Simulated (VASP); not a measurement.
Runs of VASP 6.6.1 on GaP. The structure is that of space group R-3m (No. 166), or close to it. The cells are those of the table. 

```tsv
level	potentials or basis	cell	gap on the mesh (eV)	pressure (GPa)	largest force (eV/Å)
LDA	VASP PAW LDA potentials, release 64 (Ga_d, P)	a = 6.901 Å, angles 33.2°, 4 atoms	0.69	(a)	0.01
LDA	VASP PAW LDA potentials, release 64 (Ga_d, P)	a = 6.945 Å, angles 33.2°, 4 atoms	0.67	(c)	0.05
PBEsol	VASP PAW PBE potentials, release 64 (Ga_d, P)	a = 6.856 Å, angles 33.2°, 4 atoms	(b)	-4.1	0.04
PBEsol	VASP PAW PBE potentials, release 64 (Ga_d, P)	a = 6.901 Å, angles 33.2°, 4 atoms	0.72	-5.2	0.01
```

Alike in all rows: no spin polarisation.

Problem. Fill in the values left out.

Solution. (a) -6.9; (b) 0.73; (c) -7.8.

Caveats: the cell stands under tension; semilocal functionals underestimate gaps, and a narrow one can read as zero; the PAW data sets were made with another functional, which shifts forces and pressure a little (at least some runs).

A k mesh can miss the band edges, and the runs leave out spin-orbit coupling on Ga.

Wall times with 4 atoms in the input: LDA single point (2 runs), 3.8 to 3.9 min each; PBEsol single point (2 runs), 3.9 to 4.3 min each. They ran on one MPI rank of AMD EPYC 9R45 (Zen 5). Launch command: `mpirun -np 1 vasp_std > vasp.out`. The times give a sense of scale, and aren't a controlled comparison. The hosts were shared, so the times are rough.
